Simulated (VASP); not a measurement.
## Be: elastic constants with PBEsol

The system is Be.

```
CELL_PARAMETERS angstrom
2.25048 0.00000 0.00000
-1.12524 1.94897 0.00000
0.00000 0.00000 3.54566
ATOMIC_POSITIONS crystal
Be 0.33333 0.66667 0.25000
Be 0.66667 0.33333 0.75000
```

```yaml
Program: VASP 6.6.1
Task: elastic constants
Functional: PBEsol
Potentials_or_basis: VASP PAW PBE potentials, release 64 (Be)
Cutoff: 600 eV
k_mesh: 24 × 24 × 14
Occupations: fermi-dirac, width 0.1 eV
Spin: no spin polarisation
Dipole_correction: no
Ions_in_elastic_constants: relaxed
Further_INCAR_settings: ALGO = Normal; EDIFF = 1e-08; NBANDS = 9; IBRION = 6; POTIM = 0.015; NSW = 1; ISIF = 3
```

```json
{
 "Voigt bulk modulus": "129 GPa",
 "Highest phonon frequency at Γ": "713 cm⁻¹"
}
```

Phonon frequencies in cm⁻¹ (negative: imaginary):
```tsv
q point	frequencies
(0.000, 0.000, 0.000)	0 0 0 471 471 713
```

Elastic tensor in Voigt notation (GPa, in the Cartesian axes of the cell as first typed):
```
298  58  13   0   0   0
 58 298  13   0   0   0
 13  13 393   0   0   0
  0   0   0 171   0   0
  0   0   0   0 171   0
  0   0   0   0   0 120
```

Clamped-ion elastic tensor (GPa):
```
319  37  13   0   0   0
 37 319  13   0   0   0
 13  13 393   0   0   0
  0   0   0 171   0   0
  0   0   0   0 171   0
  0   0   0   0   0 141
```

Run time: 29 min on 1 thread of Oxide Virtual Turin-like Processor, with other jobs on the host, peak memory 0.67 GiB.

On the elastic constants: the cell is under a pressure of 1.4 GPa, the mean of the first three numbers on the first "in kB" line of OUTCAR. VASP's IBRION = 6 tables leave the pressure out of the nine constants of the upper-left block (C11, C12, …, C33). This is a convention, and it matters only for a stressed cell: the moduli and the test of stability need the slopes of stress against strain, which include it. So 1.4 GPa was added to those nine, and the others, such as C44, are unchanged. That makes C11 298 GPa in place of 297, and the Voigt bulk modulus 129 GPa in place of 127.

Caveat: the cell is under stress, which shifts elastic constants; the PAW data sets were made with another functional, which shifts forces and pressure a little.
